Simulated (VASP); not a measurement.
# Nb (I4/mmm) in VASP: a series of runs

The runs below take Nb through single point, with PBEsol.

Program: VASP 6.6.1. These are calculated values, not measurements. Logs are shortened: lines on timing, memory, paths and dates and some standing lists are left out, and cuts for length are marked.

### 1 The cell of the first run

The structure is tetragonal, space group I4/mmm (No. 139). The conventional cell has a = 2.665 Å, b = 2.665 Å, c = 5.329 Å, α = 90.00°, β = 90.00°, γ = 90.00°. Nb (site symmetry 4/mmm) has 12 Nb at 2.66 to 3.26 Å within 3.5 Å.

### 2 Single point, PBEsol

INCAR reads:

```
SYSTEM = Nb
ALGO = Fast ; EDIFF = 1E-7
ENCUT = 520 ; GGA = PS
ISIF = 2 ; ISMEAR = 0
LASPH = .True. ; LCHARG = .True.
LELF = .True. ; LREAL = .False.
LVHAR = .True. ; LWAVE = .False.
NBANDS = 12 ; NELM = 100
PREC = Accurate ; SIGMA = 0.15
```

KPOINTS reads:

```
k-points
0
Gamma
  22 22 22
  0 0 0
```

POSCAR reads:

```
Nb
1.0
    0.0000000000      1.8843456462      2.6644647437
    1.8843456462      0.0000000000      2.6644647437
    1.8843456462      1.8843456462      0.0000000000
Nb
1
Direct
    0.0000000000      0.0000000000      0.0000000000
```

Potentials or basis: VASP PAW PBE potentials, release 64 (Nb_sv).

Command:

```sh
$ cat potpaw_PBE.64/Nb_sv/POTCAR > POTCAR
$ mpirun -np 1 vasp_std > vasp.out
```

OUTCAR:

```text
SYSTEM = Nb
   EDIFF = 1E-7
   ENCUT = 520
   GGA = PS
   ISIF = 2
   ISMEAR = 0
   LASPH = .True.
   LREAL = .False.
   NELM = 100
   PREC = Accurate

 ion  position               nearest neighbor table
   1  0.000  0.000  0.000-

  LATTYP: Found a body centered tetragonal cell.
 ALAT       =     2.6648671691
 C/A-ratio  =     1.9996979772

  Lattice vectors:

 A1 = (  -1.8843456462,   0.0000000000,   2.6644647437)
 A2 = (   1.8843456462,   0.0000000000,   2.6644647437)
 A3 = (   0.0000000000,   1.8843456462,  -2.6644647437)

Analysis of symmetry for initial positions (statically):
=====================================================================
 Subroutine PRICEL returns:
 Original cell was already a primitive cell.

 Routine SETGRP: Setting up the symmetry group for a
 body centered tetragonal supercell.

 Subroutine GETGRP returns: Found 16 space group operations
 (whereof 16 operations were pure point group operations)
 out of a pool of 16 trial point group operations.

The static configuration has the point symmetry D_4h.

Analysis of symmetry for dynamics (positions and initial velocities):
=====================================================================
 Subroutine PRICEL returns:
 Original cell was already a primitive cell.

 Routine SETGRP: Setting up the symmetry group for a
 body centered tetragonal supercell.

 Subroutine GETGRP returns: Found 16 space group operations
 (whereof 16 operations were pure point group operations)
 out of a pool of 16 trial point group operations.

The dynamic configuration has the point symmetry D_4h.

 Subroutine INISYM returns: Found 16 space group operations
 (whereof 16 operations are pure point group operations),
 and found     1 'primitive' translations

----------------------------------------------------------------------------------------

                                     Primitive cell

  volume of cell :      18.9217

  direct lattice vectors                    reciprocal lattice vectors
     0.000000000  1.884345646  2.664464744    -0.265344100  0.265344100  0.187654951
     1.884345646  0.000000000  2.664464744     0.265344100 -0.265344100  0.187654951
     1.884345646  1.884345646  0.000000000     0.265344100  0.265344100 -0.187654951

  length of vectors
     3.263453828  3.263453828  2.664867169     0.419558534  0.419558534  0.419558534

  position of ions in fractional coordinates (direct lattice)
     0.000000000  0.000000000  0.000000000

  ion indices of the primitive-cell ions
   primitive index   ion index
                 1           1

----------------------------------------------------------------------------------------

 KPOINTS: k-points

Automatic generation of k-mesh.
 Grid dimensions read from file:
 generate k-points for:   22   22   22

 Generating k-lattice:

  Cartesian coordinates                     Fractional coordinates (reciprocal lattice)
    -0.012061095  0.012061095  0.008529770     0.045454545 -0.000000000  0.000000000
     0.012061095 -0.012061095  0.008529770    -0.000000000  0.045454545  0.000000000
     0.012061095  0.012061095 -0.008529770     0.000000000  0.000000000  0.045454545

  Length of vectors
     0.019070842  0.019070842  0.019070842

  Shift w.r.t. Gamma in fractional coordinates (k-lattice)
     0.000000000  0.000000000  0.000000000

 Subroutine IBZKPT returns following result:
 ===========================================

 Found    834 irreducible k-points:

 Following reciprocal coordinates:
            Coordinates               Weight
  0.000000  0.000000  0.000000      1.000000
  0.045455  0.000000  0.000000      8.000000
  0.090909  0.000000  0.000000      8.000000
  0.136364 -0.000000  0.000000      8.000000
  0.181818  0.000000  0.000000      8.000000
  0.227273  0.000000  0.000000      8.000000
[... 16 lines left out ...]
  0.500000  0.045455  0.000000      8.000000
 -0.454545  0.045455  0.000000      8.000000
 [... further k-points ...]
   k-points           NKPTS =    834   k-points in BZ     NKDIM =    834   number of bands    NBANDS=     12
   number of dos      NEDOS =    301   number of ions     NIONS =      1
   total plane-waves  NPLWV =  11520
   dimension x,y,z NGX =    24 NGY =   24 NGZ =   20
   dimension x,y,z NGXF=    48 NGYF=   48 NGZF=   40
   ions per type =               1
   NGX,Y,Z   is equivalent  to a cutoff of  12.23, 12.23, 12.48 a.u.
   NGXF,Y,Z  is equivalent  to a cutoff of  24.45, 24.45, 24.95 a.u.
 SYSTEM =  Nb
   PREC   = accura    normal or accurate (medium, high low for compatibility)
   ISTART =      0    job   : 0-new  1-cont  2-samecut
   ICHARG =      2    charge: 1-file 2-atom 10-const
   ISPIN  =      1    spin polarized calculation?
   LNONCOLLINEAR =      F non collinear calculations
   LSORBIT =      F    spin-orbit coupling
   LASPH  =      T    aspherical Exc in radial PAW
   ENCUT  =  520.0 eV  38.22 Ry    6.18 a.u.   6.07  6.07  4.95*2*pi/ulx,y,z
   NELM   =    100;   NELMIN=  2; NELMDL= -5     # of ELM steps
   EDIFF  = 0.1E-06   stopping-criterion for ELM
   LREAL  =      F    real-space projection
   EDIFFG = 0.1E-05   stopping-criterion for IOM
   NSW    =      0    number of steps for IOM
   IBRION =     -1    ionic relax: 0-MD 1-quasi-New 2-CG
   NFREE  =      0    steps in history (QN), initial steepest desc. (CG)
   ISIF   =      2    stress and relaxation
   ISYM   =      2    0-nonsym 1-usesym 2-fastsym
   POTIM  = 0.5000    time-step for ionic-motion
   TEBEG  =    0.0;   TEEND  =   0.0 temperature during run
   PSTRESS=    0.0 pullay stress
   NELECT =      13.0000    total number of electrons
   NUPDOWN=      -1.0000    fix difference up-down
   EMIN   =  10.00;   EMAX   =-10.00  energy-range for DOS
   EFERMI =   0.00;   METHOD = LEGACY
   ISMEAR =     0;   SIGMA  =   0.15  broadening in eV -4-tet -1-fermi 0-gaus
   EFERMI_NEDOS =   21; number of points for ismear=-14 and -15
   IALGO  =     68    algorithm
   IMIX   =      4    mixing-type and parameters
     AMIX     =   0.40;   BMIX     =  1.00
     AMIX_MAG =   1.60;   BMIX_MAG =  1.00
  volume/ion in A,a.u.               =      18.92       127.69
  Fermi-wavevector in a.u.,A,eV,Ry     =   1.444560  2.729823 28.392005  2.086754
  Thomas-Fermi vector in A             =   2.562841
   LORBIT       =      0    0 simple, 1 ext, 2 COOP (PROOUT), +10 PAW based schemes
   GGA     = PS    functional components
   LHFCALC =     F    Hartree Fock is set to
   AEXX    =    0.0000 exact exchange contribution
   IVDW    =     0    specifies the selected vdW correction
   LEPSILON=     F    determine dielectric tensor
   LRPA    =     F    only Hartree local field effects (RPA)
 non-spin polarized calculation
 RMM-DIIS sequential band-by-band and
 Gauss-broadening in eV      SIGMA  =   0.15
  energy-cutoff  :      520.00
  volume of cell :       18.92
 maximum number of plane-waves:       521
   NGX = 13   NGY = 13   NGZ =  9

 number of electron      13.0000000 magnetization

 Free energy of the ion-electron system (eV)
  ---------------------------------------------------
  ext. energy  EPLUGINS =         0.00000000
  ---------------------------------------------------
  free energy    TOTEN  =       -10.69847122 eV

  energy without entropy =      -10.68546965  energy(sigma->0) =      -10.69197044

 E-fermi :  10.5302     XC(G=0): -12.3318

 val. band max:       10.5269703815   @ k =  -0.0909   0.1364   0.0455
 cond. band min:      10.5309256963   @ k =  -0.4091   0.2727   0.1364
 fundamental gap:      0.0039553149
 Fermi energy:        10.5301622464

 k-point     1 :       0.0000    0.0000    0.0000
  band No.  band energies     occupation
      1     -44.0463      2.00000
      2     -19.6986      2.00000
      3     -19.1508      2.00000
      4     -19.1508      2.00000
      5       4.5845      2.00000
      6       8.4543      2.00000
      7       9.9219      2.00000
      8      12.9004      0.00000
      9      12.9004      0.00000
     10      15.9657      0.00000
     11      22.6452      0.00000
     12      24.0619      0.00000

 k-point     2 :       0.0455    0.0000    0.0000
  band No.  band energies     occupation
      1     -44.0410      2.00000
      2     -19.7015      2.00000
      3     -19.1888      2.00000
      4     -19.1486      2.00000
      5       4.6652      2.00000
      6       8.5087      2.00000
      7       9.9539      2.00000
      8      12.7652      0.00000
      9      12.9308      0.00000
     10      15.8771      0.00000
     11      22.7890      0.00000
     12      24.2223      0.00000

 k-point     3 :       0.0909    0.0000    0.0000
  band No.  band energies     occupation
      1     -44.0253      2.00000
      2     -19.7104      2.00000
      3     -19.2983      2.00000
      4     -19.1423      2.00000
      5       4.8991      2.00000
      6       8.6600      2.00000
      7      10.0518      1.99999
      8      12.4174      0.00000
      9      13.0196      0.00000
     10      15.6294      0.00000
     11      23.1289      0.00000
     12      24.7233      0.00000
[... 286 lines left out ...]
 k-point    23 :       0.5000    0.0455    0.0000
  band No.  band energies     occupation
      1     -43.7783      2.00000
      2     -20.8675      2.00000
      3     -19.8085      2.00000
      4     -19.0467      2.00000
      5       6.9943      2.00000
      6       9.0923      2.00000
      7      12.3053      0.00000
      8      12.6025      0.00000
      9      15.0244      0.00000
     10      15.1472      0.00000
     11      21.1834      0.00000
     12      22.0831      0.00000

 k-point    24 :      -0.4545    0.0455    0.0000
  band No.  band energies     occupation
      1     -43.7744      2.00000
      2     -20.8949      2.00000
      3     -19.7997      2.00000
      4     -19.0424      2.00000
      5       7.0016      2.00000
      6       9.1283      2.00000
      7      12.1360      0.00000
      8      12.5628      0.00000
      9      14.9890      0.00000
     10      15.3614      0.00000
     11      21.2905      0.00000
     12      22.1249      0.00000

 [... further k-points ...]

------------------------ aborting loop because EDIFF is reached ----------------------------------------

  FORCE on cell =-STRESS in cart. coord.  units (eV):
  Direction    XX          YY          ZZ          XY          YZ          ZX
  --------------------------------------------------------------------------------------
  -------------------------------------------------------------------------------------
  Total       -0.2043610     -0.2043610     -2.2967077      0.0000000      0.0000000      0.0000000
  in kB      -17.3040370    -17.3040370   -194.4711592      0.0000000      0.0000000      0.0000000
  external PRESSURE =     -76.3597444 kB  Pullay stress =       0.0000000 kB

 VOLUME and BASIS-vectors are now :
 -----------------------------------------------------------------------------
  energy-cutoff  :      520.00
  volume of cell :       18.92
      direct lattice vectors                 reciprocal lattice vectors
     0.000000000  1.884345646  2.664464744    -0.265344100  0.265344100  0.187654951
     1.884345646  0.000000000  2.664464744     0.265344100 -0.265344100  0.187654951
     1.884345646  1.884345646  0.000000000     0.265344100  0.265344100 -0.187654951

 POSITION                                       TOTAL-FORCE (eV/Angst)
 -----------------------------------------------------------------------------------
      0.00000      0.00000      0.00000         0.000000      0.000000      0.000000
 -----------------------------------------------------------------------------------
    total drift:                                0.000000     -0.000000     -0.000000

  FREE ENERGIE OF THE ION-ELECTRON SYSTEM (eV)
  ---------------------------------------------------
  free  energy   TOTEN  =       -10.6984712200 eV

  energy  without entropy=      -10.6854696522  energy(sigma->0) =      -10.69197044
```

Run time: 2.5 min. Hardware: 1 thread of Intel Xeon Platinum 8488C (Sapphire Rapids), shared host; peak memory 0.29 GiB.

Results:

```yaml
Free_energy: -10.6985 eV
Pressure: -7.6 GPa
Band_gap_on_the_k_mesh: zero (an odd number of electrons rules out a gap without spin polarisation)
```

Caveat: the stress differs along the axes, from -19 to -2 GPa; the PAW data sets were made with another functional, which shifts forces and pressure a little.

### 3 Single point, PBEsol

INCAR reads:

```
ALGO = Fast
EDIFF = 1E-6
ENCUT = 520
GGA = PS
ISIF = 2
ISMEAR = 0
LASPH = T
LCHARG = F
LREAL = F
LWAVE = F
NBANDS = 12
NELM = 100
PREC = Accurate
SIGMA = 0.15
```

KPOINTS reads:

```
k-points
0
Gamma
  22 22 22
```

POSCAR reads:

```
Nb
1.0
    0.0000000000      2.2327361110      1.8978256944
    2.2327361110      0.0000000000      1.8978256944
    2.2327361110      2.2327361110      0.0000000000
Nb
1
Direct
    0.0000000000      0.0000000000      0.0000000000
```

Potentials or basis: VASP PAW PBE potentials, release 64 (Nb_sv).

Command:

```sh
$ cat potpaw_PBE.64/Nb_sv/POTCAR > POTCAR
$ mpirun -np 1 vasp_std > vasp.out
```

Run time: 2.1 min. Hardware: 1 thread of Intel Xeon Platinum 8488C (Sapphire Rapids), shared host; peak memory 0.29 GiB.

Results (log left out):

```
Free energy            : -10.7680 eV
Pressure               : -10.2 GPa
Band gap on the k mesh : zero (an odd number of electrons rules out a gap without spin polarisation)
```

Stress tensor (GPa, compression positive):
```
 -4.47   0.00   0.00
  0.00  -4.47   0.00
  0.00   0.00 -21.56
```

Levels at points of the mesh, in eV from the Fermi level:
| k point | band 2 | band 3 | band 4 | band 5 | band 6 | band 7 | band 8 | band 9 | band 10 | band 11 |
| --- | --- | --- | --- | --- | --- | --- | --- | --- | --- | --- |
| (0.00, 0.00, 0.00) | -29.91 | -29.91 | -29.91 | -6.03 | -0.05 | -0.05 | 1.58 | 1.60 | 3.60 | 12.42 |
| (0.50, 0.00, 0.00) | -31.09 | -30.19 | -29.95 | -3.64 | -0.84 | 1.35 | 1.60 | 4.18 | 5.43 | 10.70 |
| (0.50, 0.50, 0.00) | -30.95 | -30.53 | -30.53 | -3.80 | -3.34 | 4.84 | 5.36 | 5.36 | 5.79 | 9.96 |
| (0.50, 0.00, 0.50) | -31.03 | -30.36 | -30.08 | -3.79 | -2.72 | 2.81 | 4.38 | 4.50 | 5.94 | 11.11 |

Caveat: the stress differs along the axes, from -22 to -4 GPa; the PAW data sets were made with another functional, which shifts forces and pressure a little.

### 4 Single point, PBEsol

INCAR reads:

```
PREC = Accurate
ENCUT = 520
EDIFF = 1E-7
ISMEAR = 0
SIGMA = 0.15
LREAL = F
LASPH = T
NELM = 100
ALGO = Fast
ISIF = 2
LWAVE = F
LCHARG = T
GGA = PS
LELF = T
LVHAR = T
NBANDS = 12
```

KPOINTS reads:

```
regular mesh
0
Gamma
  22 22 22
```

POSCAR reads:

```
Nb
1.0
    0.0000000000      1.9902912011      2.3883494413
    1.9902912011      0.0000000000      2.3883494413
    1.9902912011      1.9902912011      0.0000000000
Nb
1
Direct
    0.0000000000      0.0000000000      0.0000000000
```

Potentials or basis: VASP PAW PBE potentials, release 64 (Nb_sv).

Command:

```sh
$ cat potpaw_PBE.64/Nb_sv/POTCAR > POTCAR
$ mpirun -np 1 vasp_std > vasp.out
```

OUTCAR:

```text
PREC = Accurate
   ENCUT = 520
   EDIFF = 1E-7
   ISMEAR = 0
   LREAL = F
   LASPH = T
   NELM = 100
   ISIF = 2
   GGA = PS

 ion  position               nearest neighbor table
   1  0.000  0.000  0.000-

  LATTYP: Found a body centered tetragonal cell.
 ALAT       =     2.8146968097
 C/A-ratio  =     1.6970562748

  Lattice vectors:

 A1 = (  -1.9902912011,   0.0000000000,   2.3883494413)
 A2 = (   1.9902912011,   0.0000000000,   2.3883494413)
 A3 = (   0.0000000000,   1.9902912011,  -2.3883494413)
[... 539 lines left out ...]
     12      22.1612      0.00000

 [... further k-points ...]

------------------------ aborting loop because EDIFF is reached ----------------------------------------

  FORCE on cell =-STRESS in cart. coord.  units (eV):
  Direction    XX          YY          ZZ          XY          YZ          ZX
  --------------------------------------------------------------------------------------
  -------------------------------------------------------------------------------------
  Total       -1.4836658     -1.4836658     -0.4316633      0.0000000     -0.0000000     -0.0000000
  in kB     -125.6277424   -125.6277424    -36.5506064      0.0000000     -0.0000000     -0.0000000
  external PRESSURE =     -95.9353637 kB  Pullay stress =       0.0000000 kB

 VOLUME and BASIS-vectors are now :
 -----------------------------------------------------------------------------
  energy-cutoff  :      520.00
  volume of cell :       18.92
      direct lattice vectors                 reciprocal lattice vectors
     0.000000000  1.990291201  2.388349441    -0.251219520  0.251219520  0.209349600
     1.990291201  0.000000000  2.388349441     0.251219520 -0.251219520  0.209349600
     1.990291201  1.990291201  0.000000000     0.251219520  0.251219520 -0.209349600

 POSITION                                       TOTAL-FORCE (eV/Angst)
 -----------------------------------------------------------------------------------
      0.00000      0.00000      0.00000         0.000000      0.000000     -0.000000
 -----------------------------------------------------------------------------------
    total drift:                               -0.000000      0.000000     -0.000000

  FREE ENERGIE OF THE ION-ELECTRON SYSTEM (eV)
  ---------------------------------------------------
  free  energy   TOTEN  =       -10.7517822001 eV

  energy  without entropy=      -10.7374694606  energy(sigma->0) =      -10.74462583
```

OSZICAR:

```text
N       E                     dE             d eps       ncg     rms          rms(c)
DAV:   1     0.114442921633E+03    0.11444E+03   -0.72314E+03 20104   0.107E+03
DAV:   2    -0.643313895382E+01   -0.12088E+03   -0.11649E+03 21692   0.385E+02
DAV:   3    -0.109798266006E+02   -0.45467E+01   -0.43168E+01 28920   0.650E+01
[... 17 lines left out ...]
RMM:  21    -0.107517811508E+02   -0.40706E-06   -0.45552E-06 21613   0.788E-03    0.414E-03
RMM:  22    -0.107517816631E+02   -0.51226E-06   -0.31385E-06 20359   0.843E-03    0.124E-03
RMM:  23    -0.107517819367E+02   -0.27359E-06   -0.17303E-06 18805   0.675E-03    0.279E-04
RMM:  24    -0.107517821267E+02   -0.19005E-06   -0.12060E-06 18096   0.567E-03    0.405E-04
RMM:  25    -0.107517822001E+02   -0.73337E-07   -0.71313E-07 17391   0.399E-03
   1 F= -.10751782E+02 E0= -.10744626E+02  d E =-.143127E-01
```

Run time: 2.8 min. Hardware: 1 thread of Intel Xeon Platinum 8488C (Sapphire Rapids), shared host; peak memory 0.3 GiB.

Results:

- Free energy: -10.7518 eV
- Pressure: -9.6 GPa
- Band gap on the k mesh: zero (an odd number of electrons rules out a gap without spin polarisation)

Stress tensor (GPa, compression positive):
```
-12.56   0.00   0.00
  0.00 -12.56   0.00
  0.00   0.00  -3.66
```

Levels at points of the mesh, in eV from the Fermi level:
```csv
k point,band 4,band 5,band 6,band 7,band 8,band 9
"(0.00, 0.00, 0.00)",-29.88,-6.07,-1.04,1.05,1.20,1.20
"(0.50, 0.00, 0.00)",-29.89,-3.67,-0.85,1.20,1.57,4.35
"(0.50, 0.50, 0.00)",-30.10,-3.81,-2.96,1.74,5.11,5.17
"(0.50, 0.00, 0.50)",-30.30,-3.92,-3.02,3.97,4.24,4.81
```

Caveat: the stress differs along the axes, from -13 to -4 GPa; the PAW data sets were made with another functional, which shifts forces and pressure a little.

### 5 The runs side by side

| cell | further INCAR settings | gap on the mesh (eV) | pressure (GPa) |
| --- | --- | --- | --- |
| a = 3.263, b = 3.263, c = 2.665 Å, angles 65.9, 65.9, 48.2°, 1 atom | ALGO = Fast; EDIFF = 1e-07; NBANDS = 12 | none | -7.6 |
| a = 2.930, b = 2.930, c = 3.158 Å, angles 57.4, 57.4, 65.2°, 1 atom | ALGO = Fast; EDIFF = 1e-06; NBANDS = 12 | none | -10.2 |
| a = 3.109, b = 3.109, c = 2.815 Å, angles 63.1, 63.1, 53.8°, 1 atom | ALGO = Fast; EDIFF = 1e-07; NBANDS = 12 | none | -9.6 |

Alike in all rows: task single point; level PBEsol; potentials or basis VASP PAW PBE potentials, release 64 (Nb_sv); no spin polarisation; k mesh 22 × 22 × 22; cutoff (eV) 520; smearing gaussian 0.15 eV.

Caveats: the PAW data sets were made with another functional, which shifts forces and pressure a little; the stress differs along the axes, from -19 to -2 GPa (at least some runs); the stress differs along the axes, from -22 to -4 GPa (at least some runs); the stress differs along the axes, from -13 to -4 GPa (at least some runs).

Total energies depend on the potentials used, so only differences within one code and one set of settings carry meaning.
